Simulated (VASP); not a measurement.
# H5CF in VASP: notebook, part 2 of 2

VASP 6.6.1. The steps go on from the part before.

## Step 4: Single point, PBE+D3(BJ)

Contents of INCAR:

```
SYSTEM = H5CF
ALGO = Normal ; EDIFF = 1E-6
ENCUT = 520 ; GGA = PE
ISIF = 2 ; ISMEAR = -1
IVDW = 12 ; LASPH = .True.
LCHARG = .True. ; LELF = .True.
LREAL = Auto ; LVHAR = .True.
LWAVE = .False. ; NBANDS = 52
NELM = 100 ; PREC = Accurate
SIGMA = 0.05
```

Contents of KPOINTS:

```
k-points
0
Gamma
  1 1 1
  0 0 0
```

Contents of POSCAR:

```
H5CF
1.0
    7.9602190000      0.0000000000      0.0000000000
    0.0000000000      7.9602190000      0.0000000000
    0.0000000000      0.0000000000      7.9602190000
F H C
4 20 4
Direct
    1.0527599806     -0.0464811332      0.1129491538
    0.4869715268      0.6368669003      0.7355953398
    0.8306429760      0.8608808376      0.6787752950
    0.2022306170      0.7093649057      0.5781876102
    1.1658724465     -0.0189316399      0.1118059692
    0.6081239725      0.6562131017      0.7402434531
    0.9009174245      0.8062717872      0.6062396022
    0.3148028968      0.7429569463      0.6082747221
    0.1491416254      0.5068327894      0.9146356400
    0.2354834710      0.2688996371      0.9366576472
    0.2761733063      0.4211316297      0.7576424719
    0.0540939891      0.3551032955      0.7553686651
    0.4731276866      0.1526716790      0.2529453021
    0.5872577124      0.2487243127      0.4552764189
    0.4437189479      0.3578796011      0.2589124746
    0.6570924745      0.2596034104      0.2551437341
    0.7556450394     -0.0320468570      0.8822119090
    0.6312389144      0.1446819491      0.9768324213
    0.5265307399     -0.0113313465      0.8279546078
    0.6656475155      0.1365414695      0.7330325962
    0.5742555575      0.7491125558      0.0362552839
    0.6932975085      0.6893403310      0.2333604138
    0.5987774959      0.5408268290      0.1221825681
    0.4683790735      0.6640269570      0.2144036489
    0.1761760575      0.3714721919      0.8444491288
    0.5374475250      0.2504579334      0.3194510101
    0.6494293687      0.0584406032      0.8638455801
    0.5867049638      0.6707855651      0.1469808808
```

Potentials or basis: VASP PAW PBE potentials, release 64 (F, H, C).

Started as:

```
$ cat potpaw_PBE.64/F/POTCAR potpaw_PBE.64/H/POTCAR potpaw_PBE.64/C/POTCAR > POTCAR
$ mpirun -np 1 vasp_gam > vasp.out
```

OUTCAR:

```text
SYSTEM = H5CF
   EDIFF = 1E-6
   ENCUT = 520
   GGA = PE
   ISIF = 2
   ISMEAR = -1
   IVDW = 12
   LASPH = .True.
   LREAL = Auto
   NELM = 100
   PREC = Accurate
 IVDW          = 12

 ion  position               nearest neighbor table
   1  0.053  0.954  0.113-   5 0.93
   2  0.487  0.637  0.736-   6 0.98
   3  0.831  0.861  0.679-   7 0.91
   4  0.202  0.709  0.578-   8 0.97
   5  0.166  0.981  0.112-   1 0.93
   6  0.608  0.656  0.740-   2 0.98
[... 16 lines left out ...]
  23  0.599  0.541  0.122-  28 1.06
  24  0.468  0.664  0.214-  28 1.09
  25  0.176  0.371  0.844-  11 1.13  10 1.20  12 1.21   9 1.23
  26  0.537  0.250  0.319-  13 1.07  16 1.08  14 1.15  15 1.23
  27  0.649  0.058  0.864-  17 1.12  18 1.14  19 1.16  20 1.22
  28  0.587  0.671  0.147-  23 1.06  21 1.08  24 1.09  22 1.10

  LATTYP: Found a simple cubic cell.
 ALAT       =     7.9602190000

  Lattice vectors:

 A1 = (   7.9602190000,   0.0000000000,   0.0000000000)
 A2 = (   0.0000000000,   7.9602190000,   0.0000000000)
[... 208 lines left out ...]
 fundamental gap:      5.8947722346
 Fermi energy:        -5.3674823212

 k-point     1 :       0.0000    0.0000    0.0000
  band No.  band energies     occupation
      1     -28.9948      2.00000
      2     -28.7937      2.00000
      3     -28.3966      2.00000
      4     -27.9892      2.00000
      5     -15.6098      2.00000
      6     -15.3488      2.00000
[... 36 lines left out ...]
     43       3.2370      0.00000
     44       3.4412      0.00000
 [bands above 44 left out]

------------------------ aborting loop because EDIFF is reached ----------------------------------------

 Edisp (eV)   -0.50735

 E8    (eV) :    -0.1034

  FORCE on cell =-STRESS in cart. coord.  units (eV):
  Direction    XX          YY          ZZ          XY          YZ          ZX
  --------------------------------------------------------------------------------------
  -------------------------------------------------------------------------------------
  Total      -8.51366    -4.04396    -8.05311     1.83103     4.17679    -8.26737
  in kB     -27.04282   -12.84526   -25.57991     5.81609    13.26716   -26.26049
  external pressure =      -21.82 kB  Pullay stress =        0.00 kB

 VOLUME and BASIS-vectors are now :
 -----------------------------------------------------------------------------
  energy-cutoff  :      520.00
  volume of cell :      504.40
      direct lattice vectors                 reciprocal lattice vectors
     7.960219000  0.000000000  0.000000000     0.125624684  0.000000000  0.000000000
     0.000000000  7.960219000  0.000000000     0.000000000  0.125624684  0.000000000
     0.000000000  0.000000000  7.960219000     0.000000000  0.000000000  0.125624684

 POSITION                                       TOTAL-FORCE (eV/Angst)
 -----------------------------------------------------------------------------------
      0.41998      7.59022      0.89910        -0.662677     -0.171230      0.025639
      3.87640      5.06960      5.85550         1.694892      0.321698     -0.034676
      6.61210      6.85280      5.40320        -0.874868      0.110249      0.468240
      1.60980      5.64670      4.60250         0.683029      0.485831      0.063317
      1.32038      7.80952      0.89000         0.650162      0.144718     -0.012903
      4.84080      5.22360      5.89250        -1.527755     -0.056343     -0.062887
[... 20 lines left out ...]
      5.16960      0.46520      6.87640        -1.141609      0.944441     -1.830834
      4.67030      5.33960      1.17000        -0.031580     -0.218711      0.947262
 -----------------------------------------------------------------------------------
    total drift:                                0.007586      0.007362     -0.002537

  FREE ENERGIE OF THE ION-ELECTRON SYSTEM (eV)
  ---------------------------------------------------
  free  energy   TOTEN  =      -126.1777104749 eV

  energy  without entropy=     -126.1777104747  energy(sigma->0) =     -126.17771047
```

stdout:

```text
POSCAR found type information on POSCAR F H C
 POSCAR found :  3 types and      28 ions
 scaLAPACK will be used
 LDA part: xc-table for (Slater+PW92), standard interpolation
 POSCAR, INCAR and KPOINTS ok, starting setup
 FFT: planning ... GRIDC
 FFT: planning ... GRID_SOFT
 FFT: planning ... GRID
 WAVECAR not read
 entering main loop
```

It took 98 s on 1 thread of Intel Xeon 8259CL, shared host; peak memory 0.45 GiB.

What came out:

| Quantity | Value |
| --- | --- |
| Free energy | -126.1777 eV |
| Pressure | -2.2 GPa |
| Largest force | 3.180 eV/Å |
| Dispersion energy per atom | -0.018 eV |

Forces on the atoms (eV/Å):
```
F   -0.663 -0.171  0.026
F    1.695  0.322 -0.035
F   -0.875  0.110  0.468
F    0.683  0.486  0.063
H    0.650  0.145 -0.013
H   -1.528 -0.056 -0.063
H    1.354 -0.789 -1.100
H   -0.862 -0.536 -0.083
H    0.303 -2.765 -0.676
H   -1.577  1.538 -1.678
H   -0.377 -0.852  0.380
H    2.115 -0.563  1.962
H   -0.136 -1.703  0.788
H   -1.852 -0.125 -1.215
H    2.079 -1.162  2.107
H    0.362  0.337 -0.704
H   -0.845  0.919  0.086
H    0.080 -0.773 -1.193
H    1.285  0.560  0.940
H    0.213 -1.106  2.590
H    0.367  0.180 -0.030
H   -0.237  0.812 -0.234
H    0.344 -1.328 -1.187
H   -0.387  0.695  0.485
C   -0.494  2.558  0.052
C   -0.522  2.543 -0.853
C   -1.142  0.944 -1.831
C   -0.032 -0.219  0.947
```

Stress tensor (GPa, compression positive):
```
-2.70  0.58 -2.63
 0.58 -1.28  1.33
-2.63  1.33 -2.56
```

Levels at points of the mesh, in eV from the Fermi level:
| k point | band 30 | band 31 | band 32 | band 33 | band 34 | band 35 |
| --- | --- | --- | --- | --- | --- | --- |
| (0.00, 0.00, 0.00) | -1.35 | -1.24 | -1.21 | 4.69 | 6.04 | 6.94 |

Caveat: the k points lie up to 0.79 Å⁻¹ apart.

## Step 5: Single point, PBE+D3(BJ)

Contents of INCAR:

```
SYSTEM = H5CF
PREC     = Accurate       ! precision mode
ENCUT    = 520            ! plane-wave cutoff, eV
EDIFF    = 1E-7           ! SCF threshold, eV
ISMEAR   = -1             ! smearing method
SIGMA    = 0.05           ! smearing width, eV
LREAL    = Auto         
LASPH    = .True.         ! aspherical terms in the spheres
NELM     = 100            ! most SCF steps
ALGO     = Normal         ! electronic algorithm
ISIF     = 2              ! what is computed and relaxed
LWAVE    = .False.        ! write WAVECAR
LCHARG   = .False.        ! write CHGCAR
GGA      = PE             ! functional
IVDW     = 12             ! dispersion correction
NBANDS   = 52             ! bands
```

Contents of KPOINTS:

```
Automatic mesh
0
Gamma
  1 1 1
  0 0 0
```

Contents of POSCAR:

```
H5CF
1.0
    7.9602190000      0.0000000000      0.0000000000
    0.0000000000      7.9602190000      0.0000000000
    0.0000000000      0.0000000000      7.9602190000
F H C
4 20 4
Direct
    1.0114168969     -0.1398830861      0.1278733663
    0.4749366820      0.7154074530      0.7005586153
    0.8705790632      0.8294369791      0.6953954408
    0.1984618765      0.7528059215      0.5602860926
    1.1038641022     -0.1570182931      0.0448982622
    0.5261789908      0.6320680373      0.7623533976
    0.9257408622      0.7619262736      0.7774032348
    0.1972810045      0.8102415273      0.6575949732
    0.1368806562      0.3787458611      0.9083167184
    0.1428227037      0.1676838288      0.9234293680
    0.3250915584      0.2908462694      0.7801921028
    0.1244438124      0.2542643613      0.6904835156
    0.4395105210      0.2370160921      0.3820749153
    0.6436003834      0.2764371181      0.4019110529
    0.5588790962      0.4080541000      0.2600430968
    0.5911269527      0.1916907060      0.1957609458
    0.7029706092      0.0909773965      0.9142964534
    0.4890945840      0.1590534130      0.8077039086
    0.4591079718     -0.0045853010      0.9405520125
    0.5578112863     -0.0087937279      0.7354571526
    0.5698712561      0.7877044589     -0.0006909358
    0.7426303221      0.7136738323      0.1121200309
    0.5712531276      0.5360154036      0.0400114620
    0.5317818517      0.6753206162      0.1890023377
    0.1890651501      0.2727688773      0.8332308445
    0.5463040653      0.2848916594      0.2986349999
    0.5600348433      0.0496468753      0.8583055315
    0.6059883528      0.6684363835      0.0665308329
```

Started as:

```
$ cat potpaw_PBE.64/F/POTCAR potpaw_PBE.64/H/POTCAR potpaw_PBE.64/C/POTCAR > POTCAR
$ mpirun -np 1 vasp_gam > vasp.out
```

Wall time 98 s (1 thread of Intel Xeon 8259CL, shared host); peak memory 0.44 GiB.

The run converged. Its results:

```
Free energy                : -124.9627 eV
Pressure                   : -2.0 GPa
Largest force              : 4.751 eV/Å
Dispersion energy per atom : -0.019 eV
```

Forces on the atoms (eV/Å):
```
F    1.942 -0.360 -1.928
F   -0.426  0.482 -0.628
F    0.452 -0.385  0.630
F   -0.372 -1.275 -2.334
H   -1.838  0.411  1.942
H    0.605 -0.681  0.732
H   -0.572  0.318 -0.549
H    0.170  1.320  1.955
H    0.417  0.272 -1.028
H    1.461  0.476 -1.468
H   -1.675 -0.412  1.838
H    0.490  0.503  3.161
H    0.238  0.828 -1.647
H    0.043 -0.055 -0.786
H   -0.739  2.147 -0.685
H   -0.900  1.052  1.272
H   -3.406 -1.184 -1.136
H    0.800  0.545  0.902
H    1.233  0.054 -0.020
H    0.926 -1.216  0.079
H   -0.303 -1.631 -0.321
H   -1.844 -1.776 -0.851
H    0.837  0.604 -1.098
H    0.515  0.414 -0.652
C   -1.107 -0.576 -2.528
C    1.326 -4.097  2.007
C    0.832  2.023  0.212
C    0.893  2.200  2.930
```

Stress tensor (GPa, compression positive):
```
-3.35 -1.68  0.84
-1.68  0.25  0.06
 0.84  0.06 -3.00
```

Levels at points of the mesh, in eV from the Fermi level:
| k point | band 30 | band 31 | band 32 | band 33 | band 34 | band 35 |
| --- | --- | --- | --- | --- | --- | --- |
| (0.00, 0.00, 0.00) | -1.96 | -1.81 | -1.24 | 3.69 | 5.47 | 6.11 |

Caveat: the k points lie up to 0.79 Å⁻¹ apart.

## Step 6: Relaxation of the atoms, PBE+D3(BJ)

Contents of INCAR:

```
SYSTEM = H5CF
PREC = Accurate
ENCUT = 520
EDIFF = 1E-6
ISMEAR = -1
SIGMA = 0.05
LREAL = Auto
LASPH = .TRUE.
NELM = 60
ALGO = Normal
ISIF = 2
LWAVE = .FALSE.
LCHARG = .FALSE.
GGA = PE
IVDW = 12
IBRION = 2
NSW = 35
EDIFFG = -0.3
```

Contents of KPOINTS:

```
Automatic mesh
0
G
  1 1 1
  0 0 0
```

Contents of POSCAR:

```
H5CF
1.0
    7.9602190000      0.0000000000      0.0000000000
    0.0000000000      7.9602190000      0.0000000000
    0.0000000000      0.0000000000      7.9602190000
F H C
4 20 4
Direct
    1.0424194000      0.1196103000      0.0884840000
    0.6347802000      0.6270489000      0.8053615000
    0.9018321000      0.9492435000      0.3663286000
    0.0950105000      0.6588612000      0.6817830000
    0.9436457000      0.1444169000      0.0302404000
    0.6271843000      0.6286829000      0.6882993000
    0.9688548000      0.9026966000      0.4506214000
    0.1942508000      0.6169332000      0.7282299000
    0.2777739000      0.4162935000      1.0155014000
    0.2509544000      0.2020027000      0.9577992000
    0.3678880000      0.3394765000      0.8259018000
    0.1462057000      0.3626351000      0.8429326000
    0.6631036000      0.2304493000      0.3830955000
    0.5827403000      0.0248705000      0.4184299000
    0.4730252000      0.1662734000      0.2845000000
    0.4779039000      0.2022766000      0.5050660000
    0.7454630000      0.0823842000      0.8356851000
    0.5228202000      0.0985741000      0.8474101000
    0.6446722000      0.2755983000      0.7858964000
    0.6506065000      0.2039231000      0.9975490000
    0.6564421000      0.7070737000      0.2746986000
    0.5466901000      0.8196627000      0.1158036000
    0.7351677000      0.7105017000      0.0655099000
    0.7431385000      0.8953380000      0.1909746000
    0.2607055000      0.3301019000      0.9105338000
    0.5491933000      0.1559674000      0.3977728000
    0.6408905000      0.1651199000      0.8666352000
    0.6703596000      0.7831440000      0.1617467000
```

Potentials or basis: VASP PAW PBE potentials, release 64 (F, H, C).

Started as:

```
$ cat potpaw_PBE.64/F/POTCAR potpaw_PBE.64/H/POTCAR potpaw_PBE.64/C/POTCAR > POTCAR
$ mpirun -np 1 vasp_gam > vasp.out
```

Run time: 27 min. Hardware: 1 thread of Intel Xeon 8259CL, shared host; peak memory 0.53 GiB.

It converged, with:

| Quantity | Value |
| --- | --- |
| Free energy | -128.6389 eV |
| Energy gained by relaxing | 20.8 meV/atom |
| Ionic steps | 29 |
| Pressure after relaxing | -0.1 GPa |
| Largest force after relaxing | 0.286 eV/Å |
| Dispersion energy per atom | -0.019 eV |

Forces in eV/Å, atoms in the order of the input:
```
F   -0.020  0.080 -0.089
F    0.027 -0.016 -0.183
F    0.081 -0.258  0.093
F    0.016 -0.061  0.054
H   -0.005 -0.085  0.042
H   -0.019  0.020  0.093
H   -0.065  0.188  0.061
H   -0.015  0.040 -0.102
H    0.020  0.114  0.025
H   -0.022 -0.154  0.027
H    0.046  0.115 -0.093
H   -0.039  0.049 -0.059
H    0.092  0.043 -0.001
H    0.052 -0.120  0.029
H   -0.105  0.028 -0.066
H   -0.096  0.069  0.055
H    0.081 -0.060 -0.072
H   -0.083 -0.174  0.017
H    0.120  0.140 -0.047
H    0.024  0.055  0.096
H   -0.043 -0.029 -0.040
H    0.006 -0.088 -0.015
H   -0.076 -0.066 -0.034
H    0.132  0.185  0.078
C   -0.118  0.001  0.067
C    0.009  0.010 -0.008
C    0.001  0.004  0.009
C   -0.005 -0.031  0.063
```

Stress tensor (GPa, compression positive):
```
-0.14  0.15 -0.09
 0.15 -0.06  0.11
-0.09  0.11 -0.11
```

The path:
```tsv
step	energy change (eV)	largest force (eV/Å)	pressure (GPa)
1	0.0000	0.4951	0.72
2	0.0039	1.5782	-0.23
3	-0.0251	0.6332	0.26
4	-0.0626	0.4869	0.08
5	-0.0821	0.5013	-0.19
6	-0.1097	0.3925	-0.26
7	-0.1509	0.7298	-0.47
8	-0.1898	0.5716	-0.28
9	-0.2458	0.7758	0.30
10	-0.2757	0.4582	0.27
11	-0.2807	1.0383	0.26
12	-0.3006	1.0532	0.24
13	-0.3503	1.1289	0.16
14	-0.3969	1.4862	-0.09
15	-0.4495	0.6318	-0.03
16	-0.4710	0.7049	0.04
17	-0.4841	0.3784	-0.05
18	-0.4892	0.5989	-0.18
19	-0.4996	0.4143	-0.33
20	-0.5037	1.0404	-0.77
21	-0.5072	0.7735	-0.59
22	-0.5235	0.4320	-0.55
23	-0.5349	0.5417	-0.49
24	-0.5521	0.3509	-0.33
25	-0.5593	1.1638	0.03
26	-0.5621	0.7865	-0.09
27	-0.5734	0.4496	-0.09
28	-0.5767	0.4762	-0.08
29	-0.5834	0.2855	-0.10
```

Final structure:
```
F H C
1.0
     7.96022    0.00000    0.00000
     0.00000    7.96022    0.00000
     0.00000    0.00000    7.96022
F H C
4 20 4
Cartesian
  7.9268 0.7434 0.8277
  4.7727 4.8451 6.1108
  7.5871 7.7612 3.7728
  0.8871 5.4116 5.2776
  7.2398 1.0408 0.2524
  5.1994 5.0502 5.2976
  0.1473 6.9836 3.9034
  1.3180 4.8276 5.8846
  2.2169 3.4346 0.0780
  2.1506 1.7682 7.4527
  2.9109 3.0133 6.4363
  1.1165 2.9692 6.6940
  5.2293 1.8611 3.0527
  4.5728 0.2405 3.3622
  3.7098 1.3449 2.2649
  3.7393 1.6682 4.0233
  6.1086 0.5877 6.6780
  4.3427 0.7034 6.7616
  5.2785 2.1221 6.2721
  5.2954 1.5697 0.0115
  5.1472 5.6301 2.1557
  4.2061 6.3696 0.8158
  5.7664 5.5451 0.4739
  5.7443 7.0912 1.3457
  2.1055 2.8141 7.1450
  4.3095 1.2827 3.1755
  5.2721 1.2497 6.9252
  5.2119 6.1543 1.1935
```

Levels at points of the mesh, in eV from the Fermi level:
```csv
k point,band 30,band 31,band 32,band 33,band 34,band 35
"(0.00, 0.00, 0.00)",-1.48,-1.38,-1.28,5.45,7.06,7.52
```

Caveat: the k points lie up to 0.79 Å⁻¹ apart; the relaxation stopped at a loose force limit of 0.3 eV/Å, so its end isn't a converged minimum.

## Step 7: Overview

```csv
task,cell,pressure (GPa),largest force (eV/Å)
single point,"as given, atomic positions A",-0.3,0.23
single point,"as given, atomic positions B",-1.2,6.64
single point,"as given, atomic positions C",-2.2,3.18
single point,"as given, atomic positions D",-2.0,4.75
relaxation of the atoms,"atoms relaxed, atomic positions E",-0.1,0.29
```

Alike in all rows: level PBE+D3(BJ); potentials or basis VASP PAW PBE potentials, release 64 (F, H, C); no spin polarisation; k mesh 1 × 1 × 1; cutoff (eV) 520; smearing fermi-dirac 0.05 eV.

Caveats: all runs use coarse meshes; the relaxation stopped at a loose force limit of 0.3 eV/Å, so its end isn't a converged minimum (at least some runs).

Absolute energies hang on the potentials; compare differences alone.
